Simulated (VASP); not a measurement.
Input of a VASP 6.6.1 run:

INCAR

```
ALGO = Normal
EDIFF = 1E-6
ENCUT = 520
GGA = PE
ISIF = 2
ISMEAR = -1
LASPH = True
LCHARG = False
LREAL = False
LWAVE = False
NBANDS = 19
NELM = 60
PREC = Accurate
SIGMA = 0.05
```

File KPOINTS:

```
k-points
0
Gamma
  7 7 7
```

File POSCAR:

```
RaF2
1.0
    0.0000000000      3.2050867072      3.2050867072
    3.2050867072      0.0000000000      3.2050867072
    3.2050867072      3.2050867072      0.0000000000
Ra F
1 2
Direct
    0.0000000000      0.0000000000      0.0000000000
    0.7500000000      0.7500000000      0.7500000000
    0.2500000000      0.2500000000      0.2500000000
```

Potentials or basis: VASP PAW PBE potentials, release 64 (Ra_sv, F).

Run with:

```console
$ cat potpaw_PBE.64/Ra_sv/POTCAR potpaw_PBE.64/F/POTCAR > POTCAR
$ mpirun -np 1 vasp_std > vasp.out
```

Problem. Estimate the band gap on the k mesh.

Solution. 6.00 eV (least direct gap 6.13 eV).

Problem. Predict the pressure.

Solution. 0.7 GPa.

Caveat: spin-orbit coupling is left out, which moves the levels of the heavy elements; an odd mesh through Γ misses points on the zone boundary, where band edges can lie.

Time and hardware: the PBE single point behind this (3 atoms in its input) needed 40 s (wall time) on one MPI rank of Intel Xeon 6975P-C (Granite Rapids). The host was shared with other jobs, which can slow a run.
